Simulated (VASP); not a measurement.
Input of a VASP 6.6.1 run:

The input INCAR:

```
SYSTEM = As
PREC = Accurate
ENCUT = 500
EDIFF = 1E-6
ISMEAR = 0
SIGMA = 0.1
LREAL = .FALSE.
LASPH = .TRUE.
NELM = 120
ALGO = Normal
ISIF = 2
LWAVE = .FALSE.
LCHARG = .FALSE.
GGA = PS
NBANDS = 8
GGA_COMPAT = .FALSE.
```

Contents of KPOINTS:

```
Automatic mesh
0
G
  9 9 9
  0 0 0
```

The input POSCAR:

```
As
1.0
    1.6199077430      0.9352541715      2.0918340725
   -1.6199077430      0.9352541715      2.0918340725
    0.0000000000     -1.8705083430      2.0918340725
As
1
Direct
    0.0000000000      0.0000000000      0.0000000000
```

Potentials or basis: VASP PAW PBE potentials, release 64 (As).

Run with:

```sh
$ cat potpaw_PBE.64/As/POTCAR > POTCAR
$ mpirun -np 1 vasp_std > vasp.out
```

What does it give for the band gap on the k mesh?

Zero (an odd number of electrons rules out a gap without spin polarisation).

Estimate the pressure.

-0.9 GPa.

Stress tensor (GPa, compression positive):
```
 2.67  0.00  0.00
 0.00  2.67  0.00
 0.00  0.00 -8.03
```

Caveat: the stress differs along the axes, from -8 to 3 GPa; the PAW data sets were made with another functional, which shifts forces and pressure a little; an odd number of electrons without spin polarisation forces a metal; a magnetic or distorted state may lie lower.

The PBEsol single point behind this took 5.2 s (wall time) on one MPI rank of Intel Xeon 8481C. The host was shared with other jobs.
